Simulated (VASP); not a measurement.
Ti3S2, 5 atoms in the cell. It takes space group R32 (No. 155, trigonal). The conventional cell has a = 5.426 Å, b = 5.426 Å, c = 9.713 Å, α = 90.00°, β = 90.00°, γ = 120.00°. Within 3.3 Å of Ti (site symmetry 2) lie 4 S at 2.42 to 2.44 Å and 8 Ti at 3.12 to 3.24 Å. S (site symmetry 3) has 6 Ti at 2.42 to 2.44 Å and 4 S at 3.13 to 3.26 Å within 3.3 Å. 

| Quantity | Value |
| --- | --- |
| Program | VASP 6.6.1 |
| Task | relaxation of cell and atoms |
| Functional | PBEsol |
| Potentials or basis | VASP PAW PBE potentials, release 64 (Ti_sv, S) |
| Cutoff | 600 eV |
| k mesh | 6 × 6 × 6 |
| Occupations | fermi-dirac, width 0.05 eV |
| Spin | no spin polarisation |
| Target pressure | 5 GPa |
| Dipole correction | no |
| Further INCAR settings | ALGO = Normal; EDIFF = 1e-06; IBRION = 2; EDIFFG = -0.01; NSW = 60; ISIF = 3 |

Potentials or basis: VASP PAW PBE potentials, release 64 (Ti_sv, S).

Launch:

```console
$ cat potpaw_PBE.64/Ti_sv/POTCAR potpaw_PBE.64/S/POTCAR > POTCAR
$ mpirun -np 1 vasp_std > vasp.out
```

Hardware: 1 thread of Intel(R) Xeon(R) Platinum 8488C (Sapphire Rapids), on a shared host.

Problem. Estimate the wall time of this run.

Solution. It took 6.5 min on 1 thread of Intel(R) Xeon(R) Platinum 8488C (Sapphire Rapids), on a shared host, peak memory 0.25 GiB. Counts: scf iterations 83, k points 32, ion steps 10.
